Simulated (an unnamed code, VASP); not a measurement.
## SiC: VASP beside the unnamed code

Contents of INCAR:

```
ALGO = Normal ; EDIFF = 1E-6
ENCUT = 600 ; GGA = PE
GGA_COMPAT = False ; ISIF = 2
ISMEAR = 0 ; LASPH = True
LCHARG = False ; LREAL = False
LWAVE = False ; NBANDS = 26
NELM = 120 ; PREC = Accurate
SIGMA = 0.05
```

The input KPOINTS:

```
k-points
0
Gamma
  12 12 4
```

File POSCAR:

```
SiC
1.0
    3.5581750395      0.0000000000      0.0000000000
   -1.7790875197      2.6795391090      0.0000000000
    0.0000000000      0.0000000000     10.8382127668
Si C
4 4
Direct
    0.6666666667      0.3333333333      0.9378436843
    0.3333333333      0.6666666667      0.4378436843
    0.0000000000      0.0000000000      0.6878989045
    0.0000000000      0.0000000000      0.1878989045
    0.6666666667      0.3333333333      0.7498087506
    0.3333333333      0.6666666667      0.2498087506
    0.0000000000      0.0000000000      0.5004476606
    0.0000000000      0.0000000000      0.0004476606
```

Input for the unnamed code:

```yaml
crystal:
  lattice:
    - [3.5581750395, 0.0, 0.0]
    - [-1.7790875197, 2.679539109, 0.0]
    - [0.0, 0.0, 10.8382127668]
  atoms:
    - { symbol: Si, position: [0.6666666667, 0.3333333333, 0.9378436843] }
    - { symbol: Si, position: [0.3333333333, 0.6666666667, 0.4378436843] }
    - { symbol: Si, position: [0.0, 0.0, 0.6878989045] }
    - { symbol: Si, position: [0.0, 0.0, 0.1878989045] }
    - { symbol: C, position: [0.6666666667, 0.3333333333, 0.7498087506] }
    - { symbol: C, position: [0.3333333333, 0.6666666667, 0.2498087506] }
    - { symbol: C, position: [0.0, 0.0, 0.5004476606] }
    - { symbol: C, position: [0.0, 0.0, 0.0004476606] }
basis:
  ecutwfc: 520.0
kpoints:
  mp_grid: { grid: [12, 12, 4] }
hamiltonian:
  xc: pbe
  pseudopotentials: { kind: paw, paw: { folder: soft_1 } }
scf:
  occupations: { method: gaussian, width: 0.05 }
output:
  forces: true
  stress: true
  eigenvalues: true
  write_density: true
  write_potential: true
  elf: true
  volumetric_format: npy
```

Change from the starting cell: normal strain along x +0.1500, normal strain along z +0.0700.

Alike in both runs: task single point; functional PBE; k mesh 12 × 12 × 4; occupations gaussian, width 0.05 eV; no spin polarisation.

|  | VASP | unnamed code |
| --- | --- | --- |
| version | VASP 6.6.1 | unnamed code |
| potentials or method | VASP PAW PBE potentials, release 64 (Si, C) | scalar-relativistic, plane waves, PAW |
| plane-wave cutoff (eV) | 600 | 520 |
| valence electrons in the cell | 32 | 32 |

```tsv
	VASP	unnamed code	unnamed code less VASP
gap on the k mesh at the Fermi level (eV)	0.88	0.89	+0.007
least direct gap on the mesh (eV)	2.58	2.59	+0.006
pressure (GPa)	-27.2	-27.1	+0.05
traceless stress, the component that is largest in VASP (GPa)	18.92	18.85	-0.073
rms of the force components (eV/Å)	0.195	0.193	-0.0025
```

Atom by atom the forces differ by 0.003 eV/Å (rms over components). With one functional, cell and mesh, what is left measures potentials, basis and numerics.

Run times:

|  | VASP | unnamed code |
| --- | --- | --- |
| wall time | not given | 18 s |
| run on | 1 core | 2 threads |
| processor | virtual AMD Turin | Intel Xeon Platinum 8488C (Sapphire Rapids) |
| launch command | `mpirun -np 1 vasp_std > vasp.out` | `dft run input.yaml --threads 2 --pin off --max-ram 4096MiB --backend cpu --events-out ev --progress --plain --runs-dir out` |

Each run was timed once on a host shared with other jobs, which can slow it. A time includes anything else that the run computed. The unnamed code was a development build.
